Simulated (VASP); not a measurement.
Write the native input for VASP 6.6.1 that does the following.

```
Task                   : single point
Functional             : PBEsol
Potentials or basis    : VASP PAW PBE potentials, release 64 (S)
Cutoff                 : 500 eV
k mesh                 : 21 × 21 × 21
Occupations            : fermi-dirac, width 0.1 eV
Spin                   : no spin polarisation
Dipole correction      : no
Further INCAR settings : ALGO = Normal; EDIFF = 1e-06; NBANDS = 9
```

The structure of S lies in POSCAR:

```
S
1.0
    1.6811779785      0.9706285585      0.8816693056
   -1.6811779785      0.9706285585      0.8816693056
    0.0000000000     -1.9412571169      0.8816693056
S
1
Direct
    0.0000000000      0.0000000000      0.0000000000
```

The input as run:

INCAR

```
SYSTEM = S
  ALGO = Normal
  EDIFF = 1E-6
  ENCUT = 500
  GGA = PS
  GGA_COMPAT = .False.
  ISIF = 2
  ISMEAR = -1
  LASPH = .True.
  LCHARG = .False.
  LREAL = .False.
  LWAVE = .False.
  NBANDS = 9
  NELM = 120
  PREC = Accurate
  SIGMA = 0.1
```

KPOINTS

```
k-points
0
Gamma
  21 21 21
  0 0 0
```

Potentials or basis: VASP PAW PBE potentials, release 64 (S).

Launch:

```bash
$ cat potpaw_PBE.64/S/POTCAR > POTCAR
$ mpirun -np 1 vasp_std > vasp.out
```

It gave:

| Item | Value |
| --- | --- |
| Pressure | 159.9 GPa |
| Band gap on the k mesh | zero (bands 3 and 4 overlap by 14.48 eV) |

Caveat: the cell stands under pressure; the PAW data sets were made with another functional, which shifts forces and pressure a little.

It took 21 s on 1 thread of Intel Xeon 8481C, on a shared host, peak memory 0.16 GiB.
